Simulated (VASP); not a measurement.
A run of VASP 6.6.1 is set up as follows.

The input INCAR:

```
SYSTEM = Cs
ALGO     = Normal         ! electronic algorithm
DIPOL    = 0.5 0.5 0.500
EDIFF    = 1E-6           ! SCF threshold, eV
ENCUT    = 400            ! plane-wave cutoff, eV
GGA      = PS             ! functional
GGA_COMPAT= .FALSE.      
IDIPOL   = 3            
ISIF     = 2              ! what is computed and relaxed
ISMEAR   = -1             ! smearing method
LASPH    = .TRUE.         ! aspherical terms in the spheres
LCHARG   = .FALSE.        ! write CHGCAR
LDIPOL   = .TRUE.       
LREAL    = .FALSE.        ! projectors in reciprocal space
LWAVE    = .FALSE.        ! write WAVECAR
NBANDS   = 20             ! bands
NELM     = 120            ! most SCF steps
NELMDL   = -8           
PREC     = Accurate       ! precision mode
SIGMA    = 0.1            ! smearing width, eV
```

KPOINTS

```
k-points
0
G
  7 7 1
  0 0 0
```

The input POSCAR:

```
Cs
1.0
    5.3854783536      0.0000000000      0.0000000000
   -2.6927391768      4.6639610658      0.0000000000
    0.0000000000      0.0000000000     17.7944000000
Cs
3
Direct
    0.1666666667      0.3333333333      0.2528871634
    0.5000000000      1.0000000000      0.4999999992
    0.8333333333      0.6666666667      0.7471128366
```

Potentials or basis: VASP PAW PBE potentials, release 64 (Cs_sv).

The run is started by

```bash
$ cat potpaw_PBE.64/Cs_sv/POTCAR > POTCAR
$ mpirun -np 1 vasp_std > vasp.out
```

Question: What does it give for the band gap on the k mesh?

Answer: Zero (an odd number of electrons rules out a gap without spin polarisation).

Question: What does it give for the largest force?

Answer: 0.009 eV/Å.

Forces on the atoms (eV/Å):
```
Cs   0.000  0.000 -0.009
Cs   0.000  0.000  0.000
Cs   0.000  0.000  0.009
```

Caveat: the PAW data sets were made with another functional, which shifts forces and pressure a little; spin-orbit coupling is left out, which moves the levels of the heavy elements.

Timing: the PBEsol single point behind this (3 atoms in its input) took 88 s of wall time on one MPI rank of Intel Xeon (Emerald Rapids). The host was shared, so the time is rough.
